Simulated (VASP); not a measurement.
# FeO (P4_2/mmc) in VASP: further runs

FeO is run at these levels: PBEsol; tasks: single point.

Program: VASP 6.6.1. These are calculated values, not measurements. Logs are shortened: lines on timing, memory, paths and dates and some standing lists are left out, and cuts for length are marked.

## 1. The cell of the first run

The structure is tetragonal, space group P4_2/mmc (No. 131). Conventional cell: a = 3.046 Å, b = 3.046 Å, c = 5.464 Å, α = 90.00°, β = 90.00°, γ = 90.00°. Fe (site symmetry mmm) has 4 O at 2.05 Å within 2.7 Å. O (site symmetry -4m2) has 4 Fe at 2.05 Å and 2 O at 2.73 Å within 2.8 Å.

## 2. Single point, PBEsol

The input, INCAR:

```
SYSTEM = FeO
PREC = Accurate
ENCUT = 520
EDIFF = 1E-6
ISMEAR = -1
SIGMA = 0.05
LREAL = .False.
LASPH = .True.
NELM = 80
ALGO = Normal
ISIF = 2
LWAVE = .False.
LCHARG = .False.
GGA = PS
NBANDS = 22
```

The input, KPOINTS:

```
Automatic mesh
0
Gamma
  9 9 5
  0 0 0
```

The input, POSCAR:

```
FeO
1.0
    3.0458920022      0.0000000000      0.0000000000
    0.0000000000      3.0458920022      0.0000000000
    0.0000000000      0.0000000000      5.4642115070
Fe O
2 2
Direct
    0.5000000000      0.0000000000      0.5000000000
    0.0000000000      0.5000000000      0.0000000000
    0.5000000000      0.5000000000      0.2500000000
    0.5000000000      0.5000000000      0.7500000000
```

Potentials or basis: VASP PAW PBE potentials, release 64 (Fe, O).

Started as:

```sh
cat potpaw_PBE.64/Fe/POTCAR potpaw_PBE.64/O/POTCAR > POTCAR
mpirun -np 1 vasp_std > vasp.out
```

OUTCAR:

```text
SYSTEM = FeO
   PREC = Accurate
   ENCUT = 520
   EDIFF = 1E-6
   ISMEAR = -1
   LREAL = .False.
   LASPH = .True.
   NELM = 80
   ISIF = 2
   GGA = PS

 ion  position               nearest neighbor table
   1  0.500  0.000  0.500-   3 2.05   4 2.05   3 2.05   4 2.05
   2  0.000  0.500  0.000-   3 2.05   4 2.05   3 2.05   4 2.05
   3  0.500  0.500  0.250-   1 2.05   2 2.05   1 2.05   2 2.05
   4  0.500  0.500  0.750-   1 2.05   2 2.05   1 2.05   2 2.05

  LATTYP: Found a simple tetragonal cell.
 ALAT       =     3.0458920022
 C/A-ratio  =     1.7939610147

  Lattice vectors:

 A1 = (   3.0458920022,   0.0000000000,   0.0000000000)
 A2 = (   0.0000000000,   3.0458920022,   0.0000000000)
 A3 = (   0.0000000000,   0.0000000000,   5.4642115070)

Analysis of symmetry for initial positions (statically):
=====================================================================
 Subroutine PRICEL returns:
 Original cell was already a primitive cell.

 Routine SETGRP: Setting up the symmetry group for a
 simple tetragonal supercell.

 Subroutine GETGRP returns: Found 16 space group operations
 (whereof  8 operations were pure point group operations)
 out of a pool of 16 trial point group operations.

The static configuration has the point symmetry D_2h.
 The point group associated with its full space group is D_4h.

Analysis of symmetry for dynamics (positions and initial velocities):
=====================================================================
 Subroutine PRICEL returns:
 Original cell was already a primitive cell.

 Routine SETGRP: Setting up the symmetry group for a
 simple tetragonal supercell.

 Subroutine GETGRP returns: Found 16 space group operations
 (whereof  8 operations were pure point group operations)
 out of a pool of 16 trial point group operations.

The dynamic configuration has the point symmetry D_2h.
 The point group associated with its full space group is D_4h.

 Subroutine INISYM returns: Found 16 space group operations
 (whereof  8 operations are pure point group operations),
 and found     1 'primitive' translations

----------------------------------------------------------------------------------------

                                     Primitive cell

  volume of cell :      50.6940

  direct lattice vectors                    reciprocal lattice vectors
     3.045892002  0.000000000  0.000000000     0.328311050  0.000000000  0.000000000
     0.000000000  3.045892002  0.000000000     0.000000000  0.328311050  0.000000000
     0.000000000  0.000000000  5.464211507     0.000000000  0.000000000  0.183009021

  length of vectors
     3.045892002  3.045892002  5.464211507     0.328311050  0.328311050  0.183009021

  position of ions in fractional coordinates (direct lattice)
     0.500000000  0.000000000  0.500000000
     0.000000000  0.500000000  0.000000000
     0.500000000  0.500000000  0.250000000
     0.500000000  0.500000000  0.750000000

  ion indices of the primitive-cell ions
   primitive index   ion index
                 1           1
                 2           2
                 3           3
                 4           4

----------------------------------------------------------------------------------------

 KPOINTS: Automatic mesh

Automatic generation of k-mesh.
 Grid dimensions read from file:
 generate k-points for:    9    9    5

 Generating k-lattice:

  Cartesian coordinates                     Fractional coordinates (reciprocal lattice)
     0.036479006  0.000000000  0.000000000     0.111111111  0.000000000  0.000000000
     0.000000000  0.036479006  0.000000000     0.000000000  0.111111111  0.000000000
     0.000000000  0.000000000  0.036601804     0.000000000  0.000000000  0.200000000

  Length of vectors
     0.036479006  0.036479006  0.036601804

  Shift w.r.t. Gamma in fractional coordinates (k-lattice)
     0.000000000  0.000000000  0.000000000

 Subroutine IBZKPT returns following result:
 ===========================================

 Found     45 irreducible k-points:

 Following reciprocal coordinates:
            Coordinates               Weight
  0.000000  0.000000  0.000000      1.000000
  0.111111  0.000000  0.000000      4.000000
  0.222222  0.000000  0.000000      4.000000
  0.333333  0.000000  0.000000      4.000000
  0.444444  0.000000  0.000000      4.000000
  0.111111  0.111111  0.000000      4.000000
[... 16 lines left out ...]
  0.333333  0.111111  0.200000     16.000000
  0.444444  0.111111  0.200000     16.000000
 [... further k-points ...]
   k-points           NKPTS =     45   k-points in BZ     NKDIM =     45   number of bands    NBANDS=     22
   number of dos      NEDOS =    301   number of ions     NIONS =      4
   total plane-waves  NPLWV =  24192
   dimension x,y,z NGX =    24 NGY =   24 NGZ =   42
   dimension x,y,z NGXF=    48 NGYF=   48 NGZF=   84
   ions per type =               2   2
   NGX,Y,Z   is equivalent  to a cutoff of  13.10, 13.10, 12.78 a.u.
   NGXF,Y,Z  is equivalent  to a cutoff of  26.20, 26.20, 25.56 a.u.
 SYSTEM =  FeO
   PREC   = accura    normal or accurate (medium, high low for compatibility)
   ISTART =      0    job   : 0-new  1-cont  2-samecut
   ICHARG =      2    charge: 1-file 2-atom 10-const
   ISPIN  =      1    spin polarized calculation?
   LNONCOLLINEAR =      F non collinear calculations
   LSORBIT =      F    spin-orbit coupling
   LASPH  =      T    aspherical Exc in radial PAW
   ENCUT  =  520.0 eV  38.22 Ry    6.18 a.u.   5.66  5.66 10.16*2*pi/ulx,y,z
   NELM   =     80;   NELMIN=  2; NELMDL= -5     # of ELM steps
   EDIFF  = 0.1E-05   stopping-criterion for ELM
   LREAL  =      F    real-space projection
   EDIFFG = 0.1E-04   stopping-criterion for IOM
   NSW    =      0    number of steps for IOM
   IBRION =     -1    ionic relax: 0-MD 1-quasi-New 2-CG
   NFREE  =      0    steps in history (QN), initial steepest desc. (CG)
   ISIF   =      2    stress and relaxation
   ISYM   =      2    0-nonsym 1-usesym 2-fastsym
   POTIM  = 0.5000    time-step for ionic-motion
   TEBEG  =    0.0;   TEEND  =   0.0 temperature during run
   PSTRESS=    0.0 pullay stress
   NELECT =      28.0000    total number of electrons
   NUPDOWN=      -1.0000    fix difference up-down
   EMIN   =  10.00;   EMAX   =-10.00  energy-range for DOS
   EFERMI =   0.00;   METHOD = LEGACY
   ISMEAR =    -1;   SIGMA  =   0.05  broadening in eV -4-tet -1-fermi 0-gaus
   EFERMI_NEDOS =   21; number of points for ismear=-14 and -15
   IALGO  =     38    algorithm
   IMIX   =      4    mixing-type and parameters
     AMIX     =   0.40;   BMIX     =  1.00
     AMIX_MAG =   1.60;   BMIX_MAG =  1.00
  volume/ion in A,a.u.               =      12.67        85.52
  Fermi-wavevector in a.u.,A,eV,Ry     =   1.343204  2.538288 24.547594  1.804197
  Thomas-Fermi vector in A             =   2.471297
   LORBIT       =      0    0 simple, 1 ext, 2 COOP (PROOUT), +10 PAW based schemes
   GGA     = PS    functional components
   LHFCALC =     F    Hartree Fock is set to
   AEXX    =    0.0000 exact exchange contribution
   IVDW    =     0    specifies the selected vdW correction
   LEPSILON=     F    determine dielectric tensor
   LRPA    =     F    only Hartree local field effects (RPA)
 non-spin polarized calculation
  energy-cutoff  :      520.00
  volume of cell :       50.69
 maximum number of plane-waves:      1380
 NGX is ok and might be reduce to    24

 number of electron      28.0000004 magnetization

 Free energy of the ion-electron system (eV)
  ---------------------------------------------------
  ext. energy  EPLUGINS =         0.00000000
  ---------------------------------------------------
  free energy    TOTEN  =       -29.37797939 eV

  energy without entropy =      -29.25742189  energy(sigma->0) =      -29.31770064

 E-fermi :   2.6467     XC(G=0): -11.0487

 val. band max:        2.6457683318   @ k =   0.3333   0.0000   0.4000
 cond. band min:       2.6472503133   @ k =   0.4444   0.1111   0.2000
 fundamental gap:      0.0014819815
 Fermi energy:         2.6466955130

 k-point     1 :       0.0000    0.0000    0.0000
  band No.  band energies     occupation
      1     -16.5236      2.00000
      2     -15.5834      2.00000
      3      -4.5230      2.00000
      4      -1.9599      2.00000
      5      -1.9599      2.00000
      6      -0.6134      2.00000
[... 14 lines left out ...]
     21      10.0536      0.00000
     22      16.1574      0.00000

 k-point     2 :       0.1111    0.0000    0.0000
  band No.  band energies     occupation
      1     -16.4726      2.00000
      2     -15.5738      2.00000
      3      -4.4201      2.00000
      4      -2.0543      2.00000
      5      -1.9273      2.00000
      6      -1.2247      2.00000
[... 14 lines left out ...]
     21       9.8125      0.00000
     22      15.0543      0.00000

 k-point     3 :       0.2222    0.0000    0.0000
  band No.  band energies     occupation
      1     -16.3404      2.00000
      2     -15.5493      2.00000
      3      -4.1483      2.00000
      4      -2.2316      2.00000
      5      -2.2088      2.00000
      6      -1.8426      2.00000
[... 14 lines left out ...]
     21       9.7048      0.00000
     22      13.0905      0.00000
[... 476 lines left out ...]
 k-point    23 :       0.3333    0.1111    0.2000
  band No.  band energies     occupation
      1     -16.0871      2.00000
      2     -15.5727      2.00000
      3      -3.5450      2.00000
      4      -2.9576      2.00000
      5      -2.3143      2.00000
      6      -1.9545      2.00000
[... 14 lines left out ...]
     21      11.4350      0.00000
     22      11.8108      0.00000

 k-point    24 :       0.4444    0.1111    0.2000
  band No.  band energies     occupation
      1     -15.9953      2.00000
      2     -15.5378      2.00000
      3      -3.4079      2.00000
      4      -3.3394      2.00000
      5      -2.3669      2.00000
      6      -1.9767      2.00000
[... 14 lines left out ...]
     21       9.9361      0.00000
     22      12.7065      0.00000

 [... further k-points ...]

------------------------ aborting loop because EDIFF is reached ----------------------------------------

  FORCE on cell =-STRESS in cart. coord.  units (eV):
  Direction    XX          YY          ZZ          XY          YZ          ZX
  --------------------------------------------------------------------------------------
  -------------------------------------------------------------------------------------
  Total      -10.8562051    -10.8562051    -13.3101354      0.0000000      0.0000000      0.0000000
  in kB     -343.1090060   -343.1090060   -420.6651688      0.0000000      0.0000000      0.0000000
  external PRESSURE =    -368.9610603 kB  Pullay stress =       0.0000000 kB

 VOLUME and BASIS-vectors are now :
 -----------------------------------------------------------------------------
  energy-cutoff  :      520.00
  volume of cell :       50.69
      direct lattice vectors                 reciprocal lattice vectors
     3.045892002  0.000000000  0.000000000     0.328311050  0.000000000  0.000000000
     0.000000000  3.045892002  0.000000000     0.000000000  0.328311050  0.000000000
     0.000000000  0.000000000  5.464211507     0.000000000  0.000000000  0.183009021

 POSITION                                       TOTAL-FORCE (eV/Angst)
 -----------------------------------------------------------------------------------
      1.52295      0.00000      2.73211         0.000000      0.000000      0.000000
      0.00000      1.52295      0.00000         0.000000      0.000000      0.000000
      1.52295      1.52295      1.36605         0.000000     -0.000000      0.000000
      1.52295      1.52295      4.09816        -0.000000      0.000000     -0.000000
 -----------------------------------------------------------------------------------
    total drift:                                0.000000     -0.000000     -0.000000

  FREE ENERGIE OF THE ION-ELECTRON SYSTEM (eV)
  ---------------------------------------------------
  free  energy   TOTEN  =       -29.3779793949 eV

  energy  without entropy=      -29.2574218934  energy(sigma->0) =      -29.31770064
```

Run time: 48 s. Hardware: 1 thread of Oxide Virtual Turin-like, shared host; peak memory 0.15 GiB.

What came out:

| Property | Result |
| --- | --- |
| Free energy | -29.3780 eV |
| Pressure | -36.9 GPa |
| Band gap on the k mesh | zero (bands 14 and 15 overlap by 0.11 eV) |

Stress tensor (GPa, compression positive):
```
-34.31   0.00   0.00
  0.00 -34.31   0.00
  0.00   0.00 -42.07
```

Levels at points of the mesh, in eV from the Fermi level:
```csv
k point,band 11,band 12,band 13,band 14,band 15,band 16,band 17,band 18
"(0.00, 0.00, 0.00)",-1.14,-0.18,-0.18,-0.05,0.05,0.06,1.94,1.94
```

Caveat: the stress differs along the axes, from -42 to -34 GPa; the PAW data sets were made with another functional, which shifts forces and pressure a little; the run has no spin polarisation; semilocal functionals often make such compounds metallic where correlation or magnetic order opens a gap, which also shifts bond lengths. Spin polarisation is off, so any magnetic state and its effect on volume and gap are missing.

## 3. Single point, PBEsol, collinear spin, ferromagnetic start

The input, INCAR:

```
SYSTEM = FeO
ALGO     = Normal         ! electronic algorithm
EDIFF    = 1E-6           ! SCF threshold, eV
ENCUT    = 520            ! plane-wave cutoff, eV
GGA      = PS             ! functional
ISIF     = 2              ! what is computed and relaxed
ISMEAR   = -1             ! smearing method
ISPIN    = 2              ! spin polarisation
LASPH    = .True.         ! aspherical terms in the spheres
LCHARG   = .False.        ! write CHGCAR
LMAXMIX  = 4              ! l up to which the mixer works
LORBIT   = 11             ! projections on sites
LREAL    = .False.        ! projectors in reciprocal space
LWAVE    = .False.        ! write WAVECAR
MAGMOM   = 4.5 4.5 0 0    ! initial moments
NBANDS   = 26             ! bands
NELM     = 150            ! most SCF steps
PREC     = Accurate       ! precision mode
SIGMA    = 0.05           ! smearing width, eV
```

The input, KPOINTS:

```
k-points
0
Gamma
  9 9 5
  0 0 0
```

POSCAR is that of step 2.

Potentials or basis: VASP PAW PBE potentials, release 64 (Fe, O).

Started as:

```sh
cat potpaw_PBE.64/Fe/POTCAR potpaw_PBE.64/O/POTCAR > POTCAR
mpirun -np 1 vasp_std > vasp.out
```

It took 80 s on 1 thread of Oxide Virtual Turin-like, shared host; peak memory 0.2 GiB.

It converged, with:

- Free energy: -31.1906 eV
- Pressure: -15.9 GPa
- Net moment: 7.38 μB per cell
- Site moments: Fe +3.42; O +0.20 μB
- Valence electrons inside the program's atomic spheres: Fe 6.71; O 4.95

Stress tensor (GPa, compression positive):
```
-14.29   0.00   0.00
  0.00 -14.29   0.00
  0.00   0.00 -19.19
```

Levels at points of the mesh, in eV from the Fermi level:
Spin up:
```tsv
k point	band 14	band 15	band 16	band 17	band 18	band 19	band 20	band 21	band 22	band 23
(0.00, 0.00, 0.00)	-3.08	-3.08	-2.52	0.12	0.12	0.52	4.68	6.21	12.31	13.25
```
Spin down:
| k point | band 7 | band 8 | band 9 | band 10 | band 11 | band 12 | band 13 | band 14 |
| --- | --- | --- | --- | --- | --- | --- | --- | --- |
| (0.00, 0.00, 0.00) | -3.26 | -2.75 | -2.54 | -1.57 | -0.57 | 0.52 | 0.52 | 0.55 |

Caveat: the cell stands under tension; the PAW data sets were made with another functional, which shifts forces and pressure a little; semilocal functionals often make such compounds metallic where correlation or magnetic order opens a gap, which also shifts bond lengths; the run started ferromagnetic, and an antiferromagnetic order may lie lower in energy.

[end of part 1 of 3]
